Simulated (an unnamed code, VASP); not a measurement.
**One calculation of CdF2, two programs**

```xyz
3
Lattice="0.0000 2.6940 2.6940 2.6940 0.0000 2.6940 2.6940 2.6940 0.0000" Properties=species:S:1:pos:R:3 pbc="T T T"
Cd    0.0000    0.0625    0.0000
F     1.3470    1.3470    1.3470
F     4.0410    4.0410    4.0410
```

Change from the starting cell: all Cd atoms moved +0.062 Å, as atom 1 along Cartesian [0 1 0].

Alike in both runs: task single point; functional r2SCAN; k mesh 8 × 8 × 8; occupations gaussian, width 0.05 eV; no spin polarisation.

|  | VASP | unnamed code |
| --- | --- | --- |
| version | VASP 6.6.1 | unnamed code |
| potentials or method | VASP PAW PBE potentials, release 64 (Cd_sv_GW, F) | scalar-relativistic, plane waves, PAW |
| plane-wave cutoff (eV) | 770 | 500 |
| valence electrons in the cell | 34 | 34 |

|  | VASP | unnamed code | unnamed code less VASP |
| --- | --- | --- | --- |
| gap on the k mesh at the Fermi level (eV) | 3.79 | 3.79 | +0.005 |
| least direct gap on the mesh (eV) | 4.31 | 4.31 | 0.000 |
| pressure (GPa) | -0.2 | 0.3 | +0.42 |
| traceless stress, the component that is largest in VASP (GPa) | -0.11 | -0.11 | 0.000 |
| rms of the force components (eV/Å) | 0.135 | 0.134 | -0.0006 |

VASP's potentials were made for PBE, not for r2SCAN. Atom by atom the forces differ by 0.001 eV/Å (rms over components).

Run times:

- unnamed code: 11 s of wall time on 1 thread (processor not recorded), started by `dft run input.yaml --threads 1 --pin off --max-ram 1228MiB --backend cpu --events-out ev --progress --plain --runs-dir out`.

Each time is that of a single run on a host shared with other jobs, which can slow it. A time includes anything else that the run computed. The unnamed code was a development build.
